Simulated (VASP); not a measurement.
A run of VASP 6.6.1:

INCAR

```
SYSTEM = SnSe2
PREC = Accurate ; ENCUT = 500
EDIFF = 1E-7 ; ISMEAR = 0
SIGMA = 0.01 ; LREAL = .False.
LASPH = .True. ; NELM = 120
ALGO = Normal ; ISIF = 3
LWAVE = .False. ; LCHARG = .False.
GGA = PS ; IBRION = 2
NSW = 80 ; EDIFFG = -0.02
GGA_COMPAT = .False. ; NELMIN = 4
```

The input KPOINTS:

```
regular mesh
0
Gamma
  6 6 4
  0 0 0
```

The input POSCAR:

```
SnSe2
1.0
    3.8110000000      0.0000000000      0.0000000000
   -1.9055000000      3.3004228100      0.0000000000
    0.0000000000      0.0000000000      6.1360000000
Sn Se
1 2
Direct
    0.0000000000      0.0000000000      0.0000000000
    0.3333333333      0.6666666667      0.2490000000
    0.6666666667      0.3333333333      0.7510000000
```

Potentials or basis: VASP PAW PBE potentials, release 64 (Sn_d, Se).

The run is started by

```sh
$ cat potpaw_PBE.64/Sn_d/POTCAR potpaw_PBE.64/Se/POTCAR > POTCAR
$ mpirun -np 1 vasp_std > vasp.out
```

Hardware: 1 thread of Intel Xeon 8259CL (shared host).

Question: How long does it take, and how much memory?

Answer: Wall time 7 min on 1 thread of Intel Xeon 8259CL, with other jobs on the host, peak memory 0.18 GiB. Counts: scf iterations 107, k points 24, ion steps 14.
